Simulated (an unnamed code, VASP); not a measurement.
Two plane-wave programs on ZnS

```xyz
4
Lattice="3.8110 0.0000 0.0000 -1.9055 3.3004 0.0000 0.0000 0.0000 6.2340" Properties=species:S:1:pos:R:3 pbc="T T T"
Zn   -0.5000    2.2003    0.0000
Zn    1.4055    1.1001    3.1170
S     0.0000    2.2003    2.4001
S     1.9055    1.1001    5.5171
```

Change from the starting cell: all Zn atoms moved -0.500 Å, as atom 1 along Cartesian [1 0 0].

Alike in both runs: task single point; functional r2SCAN; k mesh 6 × 6 × 4; occupations gaussian, width 0.05 eV; no spin polarisation.

|  | VASP | unnamed code |
| --- | --- | --- |
| version | VASP 6.6.1 | unnamed code |
| potentials or method | VASP PAW PBE potentials, release 64 (Zn, S) | scalar-relativistic, plane waves, PAW |
| plane-wave cutoff (eV) | 520 | 500 |
| valence electrons in the cell | 36 | 36 |

|  | VASP | unnamed code | unnamed code less VASP |
| --- | --- | --- | --- |
| gap on the k mesh at the Fermi level (eV) | 2.76 | 2.75 | -0.009 |
| least direct gap on the mesh (eV) | 2.76 | 2.75 | -0.009 |
| pressure (GPa) | 11.3 | 11.0 | -0.30 |
| traceless stress, the component that is largest in VASP (GPa) | 11.57 | 11.35 | -0.217 |
| rms of the force components (eV/Å) | 3.600 | 3.547 | -0.0532 |

VASP's potentials were made for PBE, not for r2SCAN. Atom by atom the forces differ by 0.053 eV/Å (rms over components).

Cost of the runs:

- unnamed code: 17 s of wall time on 1 thread of an Arm Neoverse V2, started by `dft run input.yaml --threads 1 --pin off --max-ram 2560MiB --backend cpu --events-out ev --progress --plain --runs-dir out`.

Each run was timed once on a host shared with other jobs, which can slow it. A time includes anything else that the run computed. The unnamed code was a development build. These times show the scale of the cost.
